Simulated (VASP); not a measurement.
Here is a VASP 6.6.1 calculation.

POSCAR

```
GaN
1.0
    4.5070012150      0.0000000000      0.0000000000
    0.0000000000     -4.5070012150      0.0000000000
    0.0000000000      0.0000000000     -4.5070012150
Ga N
4 4
Direct
   -0.0448315734      0.5457825765      0.4929099998
    0.5606605187      0.0022892481      0.5766078746
    0.5513117104      0.5155025047     -0.0151358256
    0.0023884803     -0.0368149468      0.0349037068
    0.7820876845      0.7403326541      0.7568788718
    0.2547877790      0.2096666956      0.7120160387
    0.1628860678      0.7817895357      0.2232052748
    0.7307093328      0.2414517322      0.2186140590
```

File INCAR.step1:

```
ALGO = Normal ; EDIFF = 1E-4
ENCUT = 520 ; GGA = PE
ISMEAR = 0 ; LASPH = T
LCHARG = F ; LREAL = F
LWAVE = T ; NBANDS = 46
NELM = 100 ; PREC = Accurate
SIGMA = 0.05
```

Contents of INCAR.step2:

```
ALGO = Normal ; EDIFF = 1E-6
ENCUT = 520 ; ISIF = 2
ISMEAR = 0 ; ISTART = 1
LASPH = T ; LCHARG = F
LMIXTAU = T ; LREAL = F
LWAVE = F ; METAGGA = R2SCAN
NBANDS = 46 ; NELM = 100
PREC = Accurate ; SIGMA = 0.05
```

Contents of KPOINTS:

```
k-points
0
Gamma
  6 6 6
```

Potentials or basis: VASP PAW PBE potentials, release 64 (Ga_d, N).

The run is started by

```bash
$ cat potpaw_PBE.64/Ga_d/POTCAR potpaw_PBE.64/N/POTCAR > POTCAR
$ cp INCAR.step1 INCAR
$ mpirun -np 1 vasp_std > vasp.out
$ cp INCAR.step2 INCAR
$ mpirun -np 1 vasp_std > vasp.out
```

(1) Predict the largest force.

(2) What does it give for the pressure?

Results:

(1) 32.722 eV/Å.

(2) 39.1 GPa.

Caveat: the cell differs from its parent crystal (atoms moved at random); the PAW data sets were made with another functional, which shifts forces and pressure a little.

Time and hardware: the r2SCAN single point behind this (8 atoms in its input) took 11 min on one MPI rank of Intel Xeon 6975P-C (Granite Rapids). The host was shared with other jobs, which can slow a run.
